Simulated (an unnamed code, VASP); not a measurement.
# LaRe in VASP and in the unnamed code

Contents of INCAR:

```
ALGO = All
EDIFF = 1E-6
ENCUT = 500
GGA = PS
GGA_COMPAT = F
ISEARCH = 1
ISIF = 2
ISMEAR = 0
KPAR = 4
LASPH = T
LCHARG = F
LMAXMIX = 6
LREAL = F
LWAVE = F
NBANDS = 16
NELM = 300
PREC = Accurate
SIGMA = 0.05
```

Contents of KPOINTS:

```
k-points
0
Gamma
  8 8 8
```

Contents of POSCAR:

```
LaRe
1.0
    3.5677953706      0.0000000000      0.0000000000
    0.0000000000      3.5677953706      0.0000000000
    0.0000000000      0.0000000000      3.5677953706
La Re
1 1
Direct
    0.0000000000      0.0000000000      0.0000000000
    0.5000000000      0.5000000000      0.5000000000
```

Input for the unnamed code:

```yaml
crystal:
  lattice:
    - [3.5677953706, 0.0, 0.0]
    - [0.0, 3.5677953706, 0.0]
    - [0.0, 0.0, 3.5677953706]
  atoms:
    - { symbol: La, position: [0.0, 0.0, 0.0] }
    - { symbol: Re, position: [0.5, 0.5, 0.5] }
basis:
  ecutwfc: 420
  ecutrho_ratio: 4
kpoints:
  mp_grid: { grid: [8, 8, 8] }
hamiltonian:
  xc: pbesol
scf:
  occupations: { method: gaussian, width: 0.05 }
output:
  forces: true
  stress: true
  eigenvalues: true
```

Alike in both runs: task single point; functional PBEsol; k mesh 8 × 8 × 8; occupations gaussian, width 0.05 eV; no spin polarisation.

|  | VASP | unnamed code |
| --- | --- | --- |
| version | VASP 6.6.1 | unnamed code |
| potentials or method | VASP PAW PBE potentials, release 64 (La, Re) | scalar-relativistic, plane waves, PAW |
| plane-wave cutoff (eV) | 500 | 420 |
| valence electrons in the cell | 18 | 26 |

|  | VASP | unnamed code | unnamed code less VASP |
| --- | --- | --- | --- |
| gap on the k mesh at the Fermi level (eV) | none | none | - |
| pressure (GPa) | -3.9 | -3.8 | +0.06 |

VASP's potentials were made for PBE, not for PBEsol. A gap of «none» marks a metal or a gap that the smearing closes. With one functional, cell and mesh, what is left measures potentials, basis and numerics. VASP's potentials hold 18 valence electrons a cell and the unnamed code's 26, so a difference there can come from the potentials and not from the codes.

Spin-orbit coupling is off throughout.
